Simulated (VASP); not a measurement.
A run of VASP 6.6.1 is set up as follows.

Contents of INCAR:

```
  PREC = Accurate
  ENCUT = 520
  EDIFF = 1E-8
  ISMEAR = -1
  SIGMA = 0.03
  LREAL = False
  LASPH = True
  NELM = 80
  ALGO = Normal
  ISIF = 2
  LWAVE = False
  LCHARG = False
  GGA = PS
  LEFG = True
  NBANDS = 15
```

KPOINTS

```
Automatic mesh
0
Gamma
  13 13 13
```

File POSCAR:

```
MgMo
1.0
    1.4078522627     -0.8128238828      4.8762299438
    0.0000000000      1.6256477657      4.8762299438
   -1.4078522627     -0.8128238828      4.8762299438
Mg Mo
1 1
Direct
    0.0000000000      0.0000000000      0.0000000000
    0.5000000000      0.5000000000      0.5000000000
```

Potentials or basis: VASP PAW PBE potentials, release 64 (Mg, Mo_sv).

The run is started by

```sh
$ cat potpaw_PBE.64/Mg/POTCAR potpaw_PBE.64/Mo_sv/POTCAR > POTCAR
$ mpirun -np 1 vasp_std > vasp.out
```

Task: Estimate the pressure.

Result: 0.2 GPa.

Task: What does it give for the band gap on the k mesh?

Result: Zero (bands 8 and 9 overlap by 1.64 eV).

Electric field gradients, principal values (V/Å²):
```csv
atom,least,middle,greatest (by size)
1 Mg,6.457,6.457,-12.913
2 Mo,-59.098,-59.098,118.195
```

Caveat: without QUAD_EFG the Cq values of the log hold for a quadrupole moment of 1 mb, not for the nuclei; the PAW data sets were made with another functional, which shifts forces and pressure a little.

Run time: the VASP run behind this (2 atoms in its input) took 4.1 min of wall time on one MPI rank of Intel Xeon Platinum 8259CL (Skylake/Cascade Lake). The host was shared with other jobs.
